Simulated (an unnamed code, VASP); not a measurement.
## Two plane-wave programs on TiO2

File POSCAR:

```
TiO2
1.0
   -1.8983179345      1.8983179345      5.3741547464
    1.8983179345     -1.8983179345      5.3741547464
    1.8983179345      1.8983179345     -5.3741547464
Ti O
2 4
Direct
    0.0000000000      0.0000000000      0.0000000000
    0.7500000000      0.2500000000      0.5000000000
    0.2061136456      0.2061136456      0.0000000000
    0.9561136456      0.4561136456      0.5000000000
    0.5438863544      0.0438863544      0.5000000000
    0.7938863544      0.7938863544      0.0000000000
```

INCAR.step1

```
SYSTEM = TiO2
  ALGO = Normal
  EDIFF = 1E-4
  ENCUT = 520
  GGA = PE
  ISMEAR = 0
  LASPH = .True.
  LCHARG = .False.
  LDAU = .True.
  LDAUJ = 0 0
  LDAUL = 2 -1
  LDAUTYPE = 2
  LDAUU = 4 0
  LMAXMIX = 4
  LREAL = .False.
  LWAVE = .True.
  NBANDS = 33
  NELM = 150
  PREC = Accurate
  SIGMA = 0.05
```

File INCAR.step2:

```
SYSTEM = TiO2
  ALGO = Normal
  EDIFF = 1E-7
  ENCUT = 520
  ISIF = 2
  ISMEAR = 0
  ISTART = 1
  LASPH = .True.
  LCHARG = .True.
  LDAU = .True.
  LDAUJ = 0 0
  LDAUL = 2 -1
  LDAUPRINT = 1
  LDAUTYPE = 2
  LDAUU = 4 0
  LELF = .True.
  LMAXMIX = 4
  LMIXTAU = .True.
  LREAL = .False.
  LVHAR = .True.
  LWAVE = .False.
  METAGGA = R2SCAN
  NBANDS = 33
  NELM = 150
  PREC = Accurate
  SIGMA = 0.05
```

The input KPOINTS:

```
k-points
0
Gamma
  8 8 8
  0 0 0
```

Input for the unnamed code:

```yaml
crystal:
  lattice:
    - [-1.8983179345, 1.8983179345, 5.3741547464]
    - [1.8983179345, -1.8983179345, 5.3741547464]
    - [1.8983179345, 1.8983179345, -5.3741547464]
  atoms:
    - { symbol: Ti, position: [0.0, 0.0, 0.0] }
    - { symbol: Ti, position: [0.75, 0.25, 0.5] }
    - { symbol: O, position: [0.2061136456, 0.2061136456, 0.0] }
    - { symbol: O, position: [0.9561136456, 0.4561136456, 0.5] }
    - { symbol: O, position: [0.5438863544, 0.0438863544, 0.5] }
    - { symbol: O, position: [0.7938863544, 0.7938863544, 0.0] }
basis:
  ecutwfc: 500
kpoints:
  mp_grid: { grid: [8, 8, 8] }
hamiltonian:
  xc: r2scan
  hubbard: { sites: [{ species: Ti, l: d, u_eff: 4.0 }] }
scf:
  occupations: { method: gaussian, width: 0.05 }
output:
  forces: true
  stress: true
  eigenvalues: true
```

Change from the starting cell: strain +0.1125 x Voigt [0, 0, 1, 0, 0, 0], atoms carried along.

Alike in both runs: task single point; functional r2SCAN; k mesh 8 × 8 × 8; occupations gaussian, width 0.05 eV; no spin polarisation; Hubbard terms Ti d U = 4.0 eV.

|  | VASP | unnamed code |
| --- | --- | --- |
| version | VASP 6.6.1 | unnamed code |
| potentials or method | VASP PAW PBE potentials, release 64 (Ti_sv, O) | scalar-relativistic, plane waves, PAW |
| plane-wave cutoff (eV) | 520 | 500 |
| valence electrons in the cell | 48 | 48 |

|  | VASP | unnamed code | unnamed code less VASP |
| --- | --- | --- | --- |
| gap on the k mesh at the Fermi level (eV) | 2.92 | 2.79 | -0.133 |
| least direct gap on the mesh (eV) | 3.26 | 3.17 | -0.087 |
| pressure (GPa) | -13.3 | -16.8 | -3.57 |
| traceless stress, the component that is largest in VASP (GPa) | -10.33 | -8.19 | +2.144 |
| rms of the force components (eV/Å) | 0.435 | 0.445 | +0.0101 |

VASP's potentials were made for PBE, not for r2SCAN. The programs project onto different local orbitals, so the same U acts differently, and such runs can settle in different states. Atom by atom the forces differ by 0.010 eV/Å (rms over components).

Run times:

- unnamed code: 22 s of wall time on 1 thread of an Intel Xeon Platinum 8488C (Sapphire Rapids), started by `dft run input.yaml --threads 1 --pin off --max-ram 2560MiB --backend cpu --events-out ev --progress --plain --runs-dir out`.

Each run was timed once on a shared host, so it is rough. A time includes anything else that the run computed. The unnamed code was a development build. These times show the scale of the cost.
